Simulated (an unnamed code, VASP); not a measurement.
# MoSeS in VASP and in the unnamed code

```xyz
3
Lattice="3.1813 0.0000 0.0000 -1.5907 2.7551 0.0000 0.0000 0.0000 24.6000" Properties=species:S:1:pos:R:3 pbc="T T T"
S     1.5907    0.9184    7.6534
Mo    0.0000    1.8367    9.1829
Se    1.5907    0.9184   10.8792
```

Alike in both runs: task single point; functional PBEsol; dispersion D3(BJ); k mesh 12 × 12 × 1; occupations gaussian, width 0.04 eV; no spin polarisation.

|  | VASP | unnamed code |
| --- | --- | --- |
| version | VASP 6.6.1 | unnamed code |
| potentials or method | VASP PAW PBE potentials, release 64 (S, Mo_sv, Se), cutoff 400 eV | scalar-relativistic, plane waves, PAW |
| valence electrons in the cell | 26 | 36 |

```tsv
	VASP	unnamed code	unnamed code less VASP
gap on the k mesh at the Fermi level (eV)	1.74	1.74	-0.003
least direct gap on the mesh (eV)	1.77	1.77	-0.002
rms of the force components (eV/Å)	0.066	0.042	-0.0233
```

VASP's potentials were made for PBE, not for PBEsol, and the unnamed code warns of the same on its side. Atom by atom the forces differ by 0.023 eV/Å (rms over components). VASP's potentials hold 26 valence electrons a cell and the unnamed code's 36, so a difference there can come from the potentials and not from the codes.

Time and hardware:

- unnamed code: 9.7 s of wall time on 2 threads of an Intel Xeon Platinum 8488C (Sapphire Rapids), started by `dft run input.yaml --threads 2 --pin off --max-ram 5120MiB --backend cpu --events-out ev --progress --plain --runs-dir out`.

Each run was timed once on a host shared with other jobs, which can slow it. A time includes anything else that the run computed. The unnamed code was a development build.
